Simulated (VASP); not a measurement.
# BP (F-43m) in VASP: G0W0 quasiparticle levels with PBE

Aim: the G0W0 quasiparticle levels of BP with PBE.

All numbers are computed with VASP 6.6.1; they aren't measurements. Logs are shortened: lines on timing, memory, paths and dates and some standing lists are left out, and cuts for length are marked.

### 1 The cell of the first run

Symmetry: F-43m, No. 216, cubic system. Conventional cell: a = 4.537 Å, b = 4.537 Å, c = 4.537 Å, α = 90.00°, β = 90.00°, γ = 90.00°. Within 2.6 Å of B (site symmetry -43m) lie 4 P at 1.96 Å. P (site symmetry -43m) has 4 B at 1.96 Å within 2.6 Å.

### 2 G0W0 quasiparticle levels, PBE

The input, POSCAR:

```
BP
1.0
    0.0000000000      2.2683156724      2.2683156724
    2.2683156724      0.0000000000      2.2683156724
    2.2683156724      2.2683156724      0.0000000000
B P
1 1
Direct
    0.0000000000      0.0000000000      0.0000000000
    0.2500000000      0.2500000000      0.2500000000
```

The input, INCAR.step1:

```
SYSTEM = BP
PREC = Accurate
ENCUT = 500
EDIFF = 1E-8
ISMEAR = 0
SIGMA = 0.01
LREAL = .False.
LASPH = .True.
NELM = 100
ALGO = Normal
LWAVE = .True.
LCHARG = .False.
GGA = PE
```

The input, INCAR.step2:

```
SYSTEM = BP
PREC = Accurate
ENCUT = 500
EDIFF = 1E-8
ISMEAR = 0
SIGMA = 0.01
LREAL = .False.
LASPH = .True.
NELM = 1
ALGO = Exact
LWAVE = .True.
LCHARG = .False.
GGA = PE
NBANDS = 35
LOPTICS = .True.
ISTART = 1
```

The input, INCAR.step3:

```
SYSTEM = BP
PREC = Accurate
ENCUT = 500
EDIFF = 1E-8
ISMEAR = 0
SIGMA = 0.01
LREAL = .False.
LASPH = .True.
ALGO = EVGW0
LWAVE = .False.
LCHARG = .False.
GGA = PE
NELMGW = 1
NBANDS = 35
ENCUTGW = 150.0
NOMEGA = 96
PRECFOCK = Fast
ISTART = 1
NBANDSGW = 12
OMEGAMAX = 20
```

The input, KPOINTS:

```
regular mesh
0
Gamma
  8 8 8
  0 0 0
```

Potentials or basis: VASP PAW PBE potentials, release 64 (B_GW, P_GW).

Launch:

```bash
> cat potpaw_PBE.64/B_GW/POTCAR potpaw_PBE.64/P_GW/POTCAR > POTCAR
> cp INCAR.step1 INCAR
> mpirun -np 1 vasp_std > vasp.out
> cp INCAR.step2 INCAR
> mpirun -np 1 vasp_std > vasp.out
> cp INCAR.step3 INCAR
> mpirun -np 1 vasp_std > vasp.out
```

OUTCAR:

```text
SYSTEM = BP
   PREC = Accurate
   ENCUT = 500
   EDIFF = 1E-8
   ISMEAR = 0
   LREAL = .False.
   LASPH = .True.
   GGA = PE
   NELMGW = 1
   ENCUTGW = 150.0
   PRECFOCK = Fast
   ISTART = 1

 ion  position               nearest neighbor table
   1  0.000  0.000  0.000-   2 1.96   2 1.96   2 1.96   2 1.96
   2  0.250  0.250  0.250-   1 1.96   1 1.96   1 1.96   1 1.96

  LATTYP: Found a face centered cubic cell.
 ALAT       =     4.5366313448

  Lattice vectors:

 A1 = (   0.0000000000,   2.2683156724,   2.2683156724)
 A2 = (   2.2683156724,   0.0000000000,   2.2683156724)
 A3 = (   2.2683156724,   2.2683156724,   0.0000000000)

Analysis of symmetry for initial positions (statically):
=====================================================================
 Subroutine PRICEL returns:
 Original cell was already a primitive cell.

 Routine SETGRP: Setting up the symmetry group for a
 face centered cubic supercell.

 Subroutine GETGRP returns: Found 24 space group operations
 (whereof 24 operations were pure point group operations)
 out of a pool of 48 trial point group operations.

The static configuration has the point symmetry T_d .

Analysis of symmetry for dynamics (positions and initial velocities):
=====================================================================
 Subroutine PRICEL returns:
 Original cell was already a primitive cell.

 Routine SETGRP: Setting up the symmetry group for a
 face centered cubic supercell.

 Subroutine GETGRP returns: Found 24 space group operations
 (whereof 24 operations were pure point group operations)
 out of a pool of 48 trial point group operations.

The dynamic configuration has the point symmetry T_d .

 Subroutine INISYM returns: Found 24 space group operations
 (whereof 24 operations are pure point group operations),
 and found     1 'primitive' translations

----------------------------------------------------------------------------------------
[... 90 lines left out ...]
   LASPH  =      T    aspherical Exc in radial PAW
   ENCUT  =  500.0 eV  36.75 Ry    6.06 a.u.   5.85  5.85  5.85*2*pi/ulx,y,z
   NELM   =     60;   NELMIN=  2; NELMDL=  0     # of ELM steps
   EDIFF  = 0.1E-07   stopping-criterion for ELM
   LREAL  =      F    real-space projection
   EDIFFG = 0.1E-06   stopping-criterion for IOM
   NSW    =      0    number of steps for IOM
   IBRION =     -1    ionic relax: 0-MD 1-quasi-New 2-CG
   NFREE  =      0    steps in history (QN), initial steepest desc. (CG)
   ISIF   =      0    stress and relaxation
   ISYM   =      3    0-nonsym 1-usesym 2-fastsym
   POTIM  = 0.5000    time-step for ionic-motion
   TEBEG  =    0.0;   TEEND  =   0.0 temperature during run
   PSTRESS=    0.0 pullay stress
   NELECT =       8.0000    total number of electrons
   NUPDOWN=      -1.0000    fix difference up-down
   EMIN   =  10.00;   EMAX   =-10.00  energy-range for DOS
   EFERMI =   0.00;   METHOD = LEGACY
   ISMEAR =     0;   SIGMA  =   0.01  broadening in eV -4-tet -1-fermi 0-gaus
   EFERMI_NEDOS =   21; number of points for ismear=-14 and -15
   IALGO  =     38    algorithm
   IMIX   =      4    mixing-type and parameters
     AMIX     =   0.40;   BMIX     =  1.00
     AMIX_MAG =   1.60;   BMIX_MAG =  1.00
  volume/ion in A,a.u.               =      11.67        78.76
  Fermi-wavevector in a.u.,A,eV,Ry     =   1.145666  2.164995 17.858333  1.312550
  Thomas-Fermi vector in A             =   2.282353
   LORBIT       =      0    0 simple, 1 ext, 2 COOP (PROOUT), +10 PAW based schemes
   GGA     = PE    functional components
   LHFCALC =     T    Hartree Fock is set to
   PRECFOCK=fast      Normal, Fast or Accurate (Low or Medium for compatibility)
   ENCUT4O =  -1.0   cutoff for four orbital integrals eV
   NKREDX  =     1    reduce k-point grid by
   NKREDY  =     1    reduce k-point grid by
   NKREDZ  =     1    reduce k-point grid by
   AEXX    =    1.0000 exact exchange contribution
   HFSCREEN=    0.0000 screening length (either q_TF or 0.3 A-1)
   HFSCREENC=   0.0000 screening length for correlation (either q_TF or 0.3 A-1)
   ENCUTFOCK=  -1.0 apply spherical cutoff to Coloumb kernel
   IVDW    =     0    specifies the selected vdW correction
   LEPSILON=     F    determine dielectric tensor
   LRPA    =     F    only Hartree local field effects (RPA)
   LRPAFORCE           =     F    calculate RPA forces
   ENCUTGW             = 150.0    cutoff for response function in eV
   ENCUTGWSOFT         = 120.0    soft cutoff for Coulomb kernel in GW response function in eV
   ENCUTLF             =  -1.0    cutoff for local field effects
   NELMGW              =     1    number of iterations in solving QP/BSE equation
   NELMHF              =     1    number of iterations in the inner HF iteration
   NKREDLFX            =     1    NKREDLFY  =   1   NKREDLFZ  =   1
 non-spin polarized calculation
 Gauss-broadening in eV      SIGMA  =   0.01
  energy-cutoff  :      500.00
  volume of cell :       23.34
 maximum number of plane-waves:       609
  NGX = 14; NGY = 14; NGZ = 14
   NGX = 11   NGY = 11   NGZ = 11
 maximum number of plane-waves:       113

 QP shifts <psi_nk| G(iteration)W_0 |psi_nk>: iteration 1
 for sc-GW calculations column KS-energies equals QP-energies in previous step
 and V_xc(KS)=  KS-energies - (<T + V_ion + V_H > + <T+V_H+V_ion>^1  + <V_x>^1)

 k-point   1 :       0.0000    0.0000    0.0000
  band No.  KS-energies  QP-energies   sigma(KS)   V_xc(KS)     V^pw_x(r,r')   Z            occupation Imag(sigma)

      1      -8.3264      -8.8470     -12.8134     -12.0620     -20.4892       0.6928       2.0000       1.3349
      2       7.1419       6.9785     -13.5126     -13.3057     -14.8456       0.7895       2.0000       0.0261
      3       7.1419       6.9785     -13.5126     -13.3057     -14.8456       0.7895       2.0000       0.0261
      4       7.1419       6.9785     -13.5126     -13.3057     -14.8456       0.7895       2.0000       0.0261
      5      10.5487      11.2661     -11.1698     -12.0809      -7.1979       0.7874       0.0000      -0.0495
      6      10.5487      11.2661     -11.1698     -12.0809      -7.1979       0.7874       0.0000      -0.0495
      7      10.5487      11.2661     -11.1698     -12.0809      -7.1979       0.7874       0.0000      -0.0495
      8      14.5310      15.2535     -11.8012     -12.7636      -6.2596       0.7509       0.0000      -0.1183
      9      18.6732      18.8679      -9.2208      -9.4689      -3.3837       0.7846       0.0000      -0.3105
     10      19.1665      20.0354     -10.6362     -11.7613      -4.9848       0.7723       0.0000      -0.2643
     11      19.1665      20.0354     -10.6362     -11.7613      -4.9848       0.7723       0.0000      -0.2643
     12      22.8347      23.2787      -9.3828      -9.9539      -2.8270       0.7773       0.0000      -0.7430
[... 356 lines left out ...]
      1      -4.3400      -4.7686     -13.2658     -12.6703     -19.4873       0.7197       2.0000       0.7367
      2      -1.3112      -1.7967     -12.6660     -11.9872     -17.4942       0.7151       2.0000       0.3133
      3       2.6145       2.1899     -12.9981     -12.4337     -15.9810       0.7525       2.0000       0.0761
      4       4.0263       3.6662     -12.9820     -12.5143     -15.3376       0.7700       2.0000       0.0478
      5      11.3295      11.9622     -10.5378     -11.3404      -6.1738       0.7883       0.0000      -0.0583
      6      12.3415      12.9943     -10.9167     -11.7549      -6.2495       0.7788       0.0000      -0.0706
      7      15.4436      16.2679     -11.3837     -12.4799      -5.7226       0.7520       0.0000      -0.1635
      8      16.9254      17.7022     -11.0388     -12.0785      -4.8958       0.7472       0.0000      -0.2474
      9      17.5594      18.1884     -10.5958     -11.4213      -4.7710       0.7621       0.0000      -0.2515
     10      21.4598      22.2563     -10.8674     -11.9226      -4.1348       0.7549       0.0000      -0.5510
     11      23.9716      24.4401      -9.6530     -10.2621      -3.1462       0.7691       0.0000      -0.6294
     12      24.8367      25.6007     -11.1937     -12.2204      -3.8907       0.7441       0.0000      -0.8350

 [... further k-points ...]
```

OUTCAR.step1:

```text
SYSTEM = BP
   PREC = Accurate
   ENCUT = 500
   EDIFF = 1E-8
   ISMEAR = 0
   LREAL = .False.
   LASPH = .True.
[... 484 lines left out ...]
      0.00000      0.00000      0.00000         0.000000      0.000000      0.000000
      1.13416      1.13416      1.13416        -0.000000     -0.000000     -0.000000
 -----------------------------------------------------------------------------------
    total drift:                                0.000000      0.000000      0.000000

  FREE ENERGIE OF THE ION-ELECTRON SYSTEM (eV)
  ---------------------------------------------------
  free  energy   TOTEN  =       -12.9155800200 eV

  energy  without entropy=      -12.9155800200  energy(sigma->0) =      -12.91558002
```

OUTCAR.step2:

```text
SYSTEM = BP
   PREC = Accurate
   ENCUT = 500
   EDIFF = 1E-8
[... 1013 lines left out ...]
  --------------------------------------------------------------------------------------------------------------
     0.00000     9.77752     9.77752     9.77752    -0.00000    -0.00000     0.00000
     0.89674     9.99664     9.99664     9.99664    -0.00000    -0.00000     0.00000
     1.79348    10.75655    10.75655    10.75655    -0.00000    -0.00000     0.00000
     2.69022    12.54179    12.54179    12.54179    -0.00000    -0.00000     0.00000
     3.58696    14.90912    14.90912    14.90912    -0.00000    -0.00000     0.00000
     4.48370    16.62900    16.62900    16.62900    -0.00000    -0.00000     0.00000
[... 92 lines left out ...]
    87.88052     0.94056     0.94056     0.94056     0.00000     0.00000    -0.00000
    88.77726     0.94182     0.94182     0.94182     0.00000     0.00000    -0.00000
```

It took 3.2 min on 1 thread of Intel Xeon 6975P-C (Granite Rapids), shared host; peak memory 0.51 GiB.

What came out:

| Item | Value |
| --- | --- |
| Quasiparticle gap | 1.90 eV |
| Least direct quasiparticle gap | 4.29 eV |
| Band gap of the starting levels on the mesh | 1.27 eV |
| Least direct gap of the starting levels on the mesh | 3.41 eV |

Caveat: bands, screening cutoff and mesh are small and nothing is extrapolated, so the quasiparticle values aren't converged.
